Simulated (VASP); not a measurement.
CSO, 3 atoms in the cell. Symmetry: R3m, No. 160, trigonal system. Conventional cell: a = 5.310 Å, b = 5.310 Å, c = 5.470 Å, α = 90.00°, β = 90.00°, γ = 120.00°. Within 1.6 Å of C (site symmetry 3m) lie 1 O at 1.17 Å and 1 S at 1.55 Å. Within 2.1 Å of S (site symmetry 3m) lie 1 C at 1.55 Å. Within 1.6 Å of O (site symmetry 3m) lie 1 C at 1.17 Å. 

- Program: VASP 6.6.1
- Task: single point
- Functional: PBEsol
- Dispersion: D3(BJ)
- Potentials or basis: VASP PAW PBE potentials, release 64 (C, S, O)
- Cutoff: 600 eV
- k mesh: 6 × 6 × 6
- Occupations: gaussian, width 0.1 eV
- Spin: no spin polarisation
- Dipole correction: no
- Further INCAR settings: ALGO = Normal; EDIFF = 1e-06; NBANDS = 15

Potentials or basis: VASP PAW PBE potentials, release 64 (C, S, O).

Command:

```bash
$ cat potpaw_PBE.64/C/POTCAR potpaw_PBE.64/S/POTCAR potpaw_PBE.64/O/POTCAR > POTCAR
$ mpirun -np 1 vasp_std > vasp.out
```

Hardware: 1 thread of Intel Xeon 8259CL, on a shared host.

**Question.** Estimate the wall time of this run.

**Answer.** Run time: 36 s on 1 thread of Intel Xeon 8259CL, on a shared host, peak memory 0.18 GiB. Counts: scf iterations 13, k points 32.
